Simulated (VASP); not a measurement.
The system is MnS.

```
Mn S
1.0
     0.00000    2.62175    2.62175
     2.62175    0.00000    2.62175
     2.62175    2.62175    0.00000
Mn S
1 1
Cartesian
  0.0000 0.0000 0.0000
  2.6217 2.6217 2.6217
```

Base run:

* Program: VASP 6.6.1
* Functional: r2SCAN
* Potentials or basis: VASP PAW PBE potentials, release 64 (Mn_pv, S)
* Cutoff: 520 eV
* k mesh: 9 × 9 × 9
* Occupations: fermi-dirac, width 0.05 eV
* Spin: collinear spin, ferromagnetic start
* Starting moments: [4.0, 0.0] μB

Its results: pressure -1.1 GPa; net moment 4.99 μB per cell; site moments Mn +4.51; S +0.13 μB.

Problem. The run is repeated on the same cell with these changes: functional from r2SCAN to PBE exchange alone. What comes out?

Solution. Pressure 11.0 GPa; net moment 4.89 μB per cell; site moments Mn +4.41; S +0.10 μB.

Caveats: a cell with one magnetic atom can't hold antiferromagnetic order, which such compounds often take; the PAW data sets were made with another functional, which shifts forces and pressure a little (at least some runs); the cell stands under pressure (at least some runs).

Time and hardware: of two timed runs behind this (inputs of 2 atoms), the shorter took 91 s of wall time and the longer 3 min, on one MPI rank of virtual AMD Turin. Among them: r2SCAN single point, 3 min. Launch command: `mpirun -np 1 vasp_std > vasp.out`. The hosts were shared with other jobs, which can slow a run.
